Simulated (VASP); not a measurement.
# CdPd: vibrations by perturbation theory with LDA

CdPd:

```
Cd Pd
1.0
     2.91977    0.00000    0.00000
     0.00000    2.91977    0.00000
     0.00000    0.00000    3.56989
Cd Pd
1 1
Direct
  0.00000 0.00000 0.00000
  0.50000 0.50000 0.50000
```

```json
{
  "Program": "VASP 6.6.1",
  "Task": "vibrations by perturbation theory",
  "Functional": "LDA",
  "Potentials or basis": "VASP PAW LDA potentials, release 64 (Cd, Pd)",
  "Cutoff": "520 eV",
  "k mesh": "14 × 14 × 12",
  "Occupations": "fermi-dirac, width 0.15 eV",
  "Spin": "no spin polarisation",
  "Dipole correction": "no",
  "Further INCAR settings": "ALGO = Fast; EDIFF = 1e-08; IBRION = 8; NSW = 1"
}
```

| Item | Value |
| --- | --- |
| Highest phonon frequency at Γ | 223 cm⁻¹ |

Phonon frequencies in cm⁻¹ (negative: imaginary):
| q point | frequencies |
| --- | --- |
| (0.000, 0.000, 0.000) | 0 0 0 177 177 223 |

Run time: 4.3 min on 1 thread of Intel(R) Xeon(R) 6975P-C (Granite Rapids), with other jobs on the host, peak memory 0.74 GiB.

Caveat: the cell stands under pressure or tension, which shifts response properties.
